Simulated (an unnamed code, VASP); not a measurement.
# HgH4S in VASP and in the unnamed code

```
CELL_PARAMETERS angstrom
12.96000 0.00000 0.00000
0.00000 12.69000 0.00000
0.00000 0.00000 10.95000
ATOMIC_POSITIONS crystal
Hg 0.53310 0.59270 0.49987
H 0.65291 0.54505 0.49987
H 0.41472 0.64510 0.49987
H 0.34722 0.39971 0.58878
H 0.34722 0.39971 0.41096
S 0.40596 0.35461 0.49987
```

Alike in both runs: task single point; functional PBE; k mesh 1 × 1 × 1; occupations gaussian, width 0.01 eV; non-collinear spin, spin-orbit coupling.

|  | VASP | unnamed code |
| --- | --- | --- |
| version | VASP 6.6.1 | unnamed code |
| potentials or method | VASP PAW PBE potentials, release 64 (Hg_sv_GW, H, S) | plane waves, PAW |
| plane-wave cutoff (eV) | 410 | 420 |
| valence electrons in the cell | 30 | 30 |

VASP gave:

```
rms of the force components (eV/Å) : 0.155
```

Q: Estimate the unnamed code's values.

A: rms of the force components (eV/Å): 0.149.

The unnamed code's warnings: xc potential rough in thin density.

Cost of the runs:

|  | VASP | unnamed code |
| --- | --- | --- |
| wall time | not given | 16 s |
| run on | 1 core | 2 threads |
| processor | Intel Xeon 6975P-C (Granite Rapids) | Arm Neoverse V1 |
| launch command | `mpirun -np 1 vasp_ncl > vasp.out` | `dft run input.yaml --threads 2 --pin off --max-ram 5120MiB --backend cpu --events-out ev --progress --plain --runs-dir out` |

Each run was timed once on a shared host, so it is rough. A time includes anything else that the run computed. The unnamed code was a development build.
